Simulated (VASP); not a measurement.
Input of a VASP 6.6.1 run:

Contents of INCAR:

```
SYSTEM = YSb
PREC = Accurate
ENCUT = 500
EDIFF = 1E-6
ISMEAR = -1
SIGMA = 0.05
LREAL = .FALSE.
LASPH = .TRUE.
NELM = 120
ALGO = Normal
ISIF = 2
LWAVE = .FALSE.
LCHARG = .TRUE.
LELF = .TRUE.
LVHAR = .TRUE.
NBANDS = 15
GGA_COMPAT = .FALSE.
```

File KPOINTS:

```
Automatic mesh
0
G
  8 8 8
  0 0 0
```

Contents of POSCAR:

```
YSb
1.0
    0.0000000000      3.1357283548      3.1357283548
    3.1357283548      0.0000000000      3.1357283548
    3.1357283548      3.1357283548      0.0000000000
Y Sb
1 1
Direct
    0.5000000000      0.5000000000      0.5000000000
    0.0000000000      0.0000000000      0.0000000000
```

Potentials or basis: VASP PAW LDA potentials, release 64 (Y_sv, Sb).

Run with:

```console
$ cat potpaw_LDA.64/Y_sv/POTCAR potpaw_LDA.64/Sb/POTCAR > POTCAR
$ mpirun -np 1 vasp_std > vasp.out
```

Predict the band gap on the k mesh.

zero (bands 8 and 9 overlap by 1.06 eV).

Predict the pressure.

-5.7 GPa.

Caveat: the cell stands under tension; spin-orbit coupling is left out, which moves the levels of the heavy elements.

Run time: the LDA single point behind this (2 atoms in its input) took 9.6 s on one MPI rank of Intel Xeon 6975P-C (Granite Rapids). The host was shared with other jobs.
